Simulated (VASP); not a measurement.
Sb: single point with r2SCAN

Crystal: Sb.

```
Sb
1.0
     3.08281    0.00000    0.00000
     0.00000    3.08281    0.00000
     0.00000    0.00000    3.08281
Sb
1
Cartesian
  0.0000 0.0000 0.0000
```

This isn't the form of Sb at room conditions, which is rhombohedral.

```
Program                : VASP 6.6.1
Task                   : single point
Functional             : r2SCAN
Potentials or basis    : VASP PAW PBE potentials, release 64 (Sb)
Cutoff                 : 550 eV
k mesh                 : 5 × 5 × 5
Occupations            : fermi-dirac, width 0.1 eV
Spin                   : no spin polarisation
Dipole correction      : no
Further INCAR settings : ALGO = Normal; EDIFF = 1e-06; NBANDS = 8
```

The pressure is 0.6 GPa. The band gap on the k mesh is zero (an odd number of electrons rules out a gap without spin polarisation).

Levels at points of the mesh, in eV from the Fermi level:
```tsv
k point	band 1	band 2	band 3	band 4	band 5
(0.00, 0.00, 0.00)	-13.24	3.37	3.37	3.37	7.15
```

Run time: 11 s on 1 thread of Intel Xeon 8481C, on a shared host, peak memory 0.14 GiB.

Caveat: the k points lie up to 0.41 Å⁻¹ apart, too coarse for converged energies and pressures of a metal; the PAW data sets were made with another functional, which shifts forces and pressure a little; spin-orbit coupling is left out, which moves the levels of the heavy elements; an odd number of electrons without spin polarisation forces a metal; a magnetic or distorted state may lie lower.
